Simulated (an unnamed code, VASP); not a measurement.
ZrC: VASP beside the unnamed code

```
CELL_PARAMETERS angstrom
6.60854 0.00000 0.00000
0.00000 6.60854 0.00000
0.00000 0.00000 24.96164
ATOMIC_POSITIONS crystal
Zr 0.50000 0.50000 0.32049
Zr 0.50000 0.00000 0.32049
Zr 0.00000 0.50000 0.32049
Zr 0.00000 0.00000 0.32049
Zr 0.75070 0.74979 0.41284
Zr 0.74939 0.24980 0.41284
Zr 0.24934 0.74981 0.41284
Zr 0.25064 0.24979 0.41284
Zr 0.00005 0.00085 0.50708
Zr 0.00005 0.49832 0.50714
Zr 0.50011 0.99828 0.50714
Zr 0.50008 0.50088 0.50709
C 0.25000 0.25000 0.32049
C 0.25000 0.75000 0.32049
C 0.75000 0.25000 0.32049
C 0.75000 0.75000 0.32049
C 0.50001 0.49905 0.41127
C 0.50002 0.00061 0.41131
C 0.00000 0.50063 0.41132
C 0.00000 0.99904 0.41127
C 0.74445 0.74975 0.50363
C 0.75562 0.24976 0.50364
C 0.25563 0.74973 0.50358
C 0.24436 0.24976 0.50357
```

Alike in both runs: task single point; functional PBE; dispersion D3(BJ); k mesh 3 × 3 × 1; occupations gaussian, width 0.1 eV; no spin polarisation.

|  | VASP | unnamed code |
| --- | --- | --- |
| version | VASP 6.6.1 | unnamed code |
| potentials or method | VASP PAW PBE potentials, release 64 (Zr_sv, C) | scalar-relativistic, plane waves, PAW |
| plane-wave cutoff (eV) | 520 | 420 |
| valence electrons in the cell | 192 | 192 |

|  | VASP | unnamed code | unnamed code less VASP |
| --- | --- | --- | --- |
| gap on the k mesh at the Fermi level (eV) | none | none | - |
| rms of the force components (eV/Å) | 0.511 | 0.513 | +0.0018 |

A gap of «none» marks a metal or a gap that the smearing closes.

How long it took:

- unnamed code: 43 s of wall time on 4 threads of an Arm Neoverse V1, started by `dft run input.yaml --threads 4 --pin off --max-ram 10240MiB --backend cpu --events-out ev --progress --plain --runs-dir out`.

Each time is that of a single run on a host shared with other jobs, which can slow it. A run may also have computed things that aren't shown. The unnamed code was a development build. These times show the scale of the cost.
